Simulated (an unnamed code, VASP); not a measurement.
# One calculation of CuO, two programs

```
Cu O
1.0
     2.29404   -1.67637    0.00000
     2.29404    1.67637    0.00000
    -0.83268    0.00000    4.95462
Cu O
2 2
Direct
  0.50000 0.00000 0.50000
  0.00000 0.50000 0.00000
  0.41840 0.58160 0.75000
  0.58160 0.41840 0.25000
```

Alike in both runs: task single point; functional PBEsol; dispersion D4; k mesh 10 × 10 × 5; occupations fermi-dirac, width 0.05 eV; no spin polarisation.

|  | VASP | unnamed code |
| --- | --- | --- |
| version | VASP 6.6.1 | unnamed code |
| potentials or method | VASP PAW PBE potentials, release 64 (Cu_sv_GW, O) | unnamed-code PAW |
| plane-wave cutoff (eV) | 820 | 420 |
| valence electrons in the cell | 50 | 50 |

|  | VASP | unnamed code | unnamed code less VASP |
| --- | --- | --- | --- |
| gap on the k mesh at the Fermi level (eV) | none | none | - |
| pressure (GPa) | 6.2 | 6.9 | +0.72 |
| traceless stress, the component that is largest in VASP (GPa) | -2.15 | -2.18 | -0.031 |
| rms of the force components (eV/Å) | 0.059 | 0.063 | +0.0040 |

VASP's potentials were made for PBE, not for PBEsol. Atom by atom the forces differ by 0.004 eV/Å (rms over components). A gap of «none» marks a metal or a gap that the smearing closes.

Run times:

- unnamed code: 6.7 s of wall time on 2 threads of an Arm Neoverse V1, started by `dft run input.yaml --threads 2 --pin off --max-ram 5120MiB --backend cpu --events-out ev --progress --plain --runs-dir out`.

Each run was timed once on a host shared with other jobs, which can slow it. A time includes anything else that the run computed. The unnamed code was a development build.
